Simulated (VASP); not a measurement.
Here is a VASP 6.6.1 calculation.

INCAR

```
SYSTEM = B3N2Cl
ALGO = Normal
EDIFF = 1E-6
ENCUT = 520
GGA = PE
ISIF = 2
ISMEAR = 0
LASPH = .TRUE.
LCHARG = .TRUE.
LELF = .TRUE.
LREAL = .FALSE.
LVHAR = .TRUE.
LWAVE = .FALSE.
NBANDS = 22
NELM = 60
PREC = Accurate
SIGMA = 0.1
```

KPOINTS

```
k-points
0
G
  6 6 2
  0 0 0
```

File POSCAR:

```
B3N2Cl
1.0
    2.4068825005      0.0000000000      0.0000000000
    0.0000000000      2.4068825005      0.0000000000
    0.0000000000      0.0000000000     11.5361047327
B N Cl
3 2 1
Direct
    0.5000000000      0.5000000000      0.3496514720
    0.5000000000      0.5000000000      0.5000000000
    0.5000000000      0.5000000000      0.6503485280
    0.0000000000      0.0000000000      0.3320106819
    0.0000000000      0.0000000000      0.6679893181
    0.0000000000      0.0000000000      0.0000000000
```

Potentials or basis: VASP PAW PBE potentials, release 64 (B, N, Cl).

Run with:

```bash
$ cat potpaw_PBE.64/B/POTCAR potpaw_PBE.64/N/POTCAR potpaw_PBE.64/Cl/POTCAR > POTCAR
$ mpirun -np 1 vasp_std > vasp.out
```

Q: Estimate the band gap on the k mesh.

A: Zero (bands 13 and 14 overlap by 2.87 eV).

Q: What does it give for the largest force?

A: 0.006 eV/Å.

Q: Estimate the pressure.

A: 0.0 GPa.

Stress tensor (GPa, compression positive):
```
-0.08  0.00  0.00
 0.00 -0.08  0.00
 0.00  0.00  0.24
```

Caveat: the k points lie up to 0.44 Å⁻¹ apart, too coarse for converged energies and pressures of a metal; this functional lacks dispersion, which binds layers or chains, so the pressure and a relaxed spacing across them are unreliable.

Time and hardware: the PBE single point behind this (6 atoms in its input) took 45 s of wall time on one MPI rank of Intel Xeon 6975P-C (Granite Rapids). The host was shared with other jobs, which can slow a run.
